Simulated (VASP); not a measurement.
Set up this calculation in VASP 6.6.1, as the native input.

* Task: single point
* Functional: PBEsol
* Potentials or basis: VASP PAW PBE potentials, release 64 (Al, Au)
* Cutoff: 500 eV
* k mesh: 12 × 12 × 12
* Occupations: gaussian, width 0.1 eV
* Spin: no spin polarisation
* Dipole correction: no
* Further INCAR settings: ALGO = Normal; EDIFF = 1e-06; NBANDS = 14

The structure of AlAu lies in POSCAR:

```
AlAu
1.0
    3.1007551762      0.0000000000      0.0000000000
    0.0000000000      3.1491143062      0.0000000000
    0.0000000000      0.0000000000      3.1007551762
Al Au
1 1
Direct
    0.0000000000      0.0000000000      0.0000000000
    0.5000000000      0.5000000000      0.5000000000
```

This cell differs from its parent crystal: strained.

The input as run:

INCAR

```
SYSTEM = AlAu
  ALGO = Normal
  EDIFF = 1E-6
  ENCUT = 500
  GGA = PS
  GGA_COMPAT = .FALSE.
  ISIF = 2
  ISMEAR = 0
  LASPH = .TRUE.
  LCHARG = .TRUE.
  LELF = .TRUE.
  LREAL = .FALSE.
  LVHAR = .TRUE.
  LWAVE = .FALSE.
  NBANDS = 14
  NELM = 120
  PREC = Accurate
  SIGMA = 0.1
```

KPOINTS

```
k-points
0
G
  12 12 12
  0 0 0
```

Potentials or basis: VASP PAW PBE potentials, release 64 (Al, Au).

Run with:

```bash
$ cat potpaw_PBE.64/Al/POTCAR potpaw_PBE.64/Au/POTCAR > POTCAR
$ mpirun -np 1 vasp_std > vasp.out
```

Results of the run:

The pressure is 8.4 GPa. The band gap on the k mesh is zero (bands 7 and 8 overlap by 3.87 eV).

Caveat: the cell differs from its parent crystal (strained); the cell stands under pressure; the PAW data sets were made with another functional, which shifts forces and pressure a little; spin-orbit coupling is left out, which moves the levels of the heavy elements.

Wall time 44 s on 1 thread of Intel Xeon 8481C, with other jobs on the host, peak memory 0.2 GiB.
